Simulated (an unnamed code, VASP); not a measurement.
## AlAs in VASP and in the unnamed code

```
Al As
1.0
     4.03816    0.00000    0.00000
    -2.01908    3.49715    0.00000
     0.00000    0.00000   18.41728
Al As
2 2
Direct
  0.33333 0.66667 0.26924
  0.00000 0.00000 0.48635
  0.66667 0.33333 0.24434
  0.33333 0.66667 0.46145
```

Alike in both runs: task single point; functional PBE; dispersion D3(BJ); k mesh 9 × 9 × 1; occupations gaussian, width 0.05 eV; no spin polarisation.

|  | VASP | unnamed code |
| --- | --- | --- |
| version | VASP 6.6.1 | unnamed code |
| potentials or method | VASP PAW PBE potentials, release 64 (Al, As), cutoff 400 eV | scalar-relativistic, plane waves, PAW |
| valence electrons in the cell | 16 | 36 |

|  | VASP | unnamed code | unnamed code less VASP |
| --- | --- | --- | --- |
| gap on the k mesh at the Fermi level (eV) | 0.79 | 0.80 | +0.002 |
| least direct gap on the mesh (eV) | 0.99 | 1.00 | +0.008 |
| rms of the force components (eV/Å) | 0.120 | 0.116 | -0.0034 |

VASP's potentials hold 16 valence electrons a cell and the unnamed code's 36, so a difference there can come from the potentials and not from the codes.

How long it took:

- unnamed code: 8.9 s of wall time on 1 thread of an Arm Neoverse V2, started by `dft run input.yaml --threads 1 --pin off --max-ram 3072MiB --backend cpu --events-out ev --progress --plain --runs-dir out`.

Each run was timed once on a host shared with other jobs, which can slow it. A time includes anything else that the run computed. The unnamed code was a development build. These times show the scale of the cost.
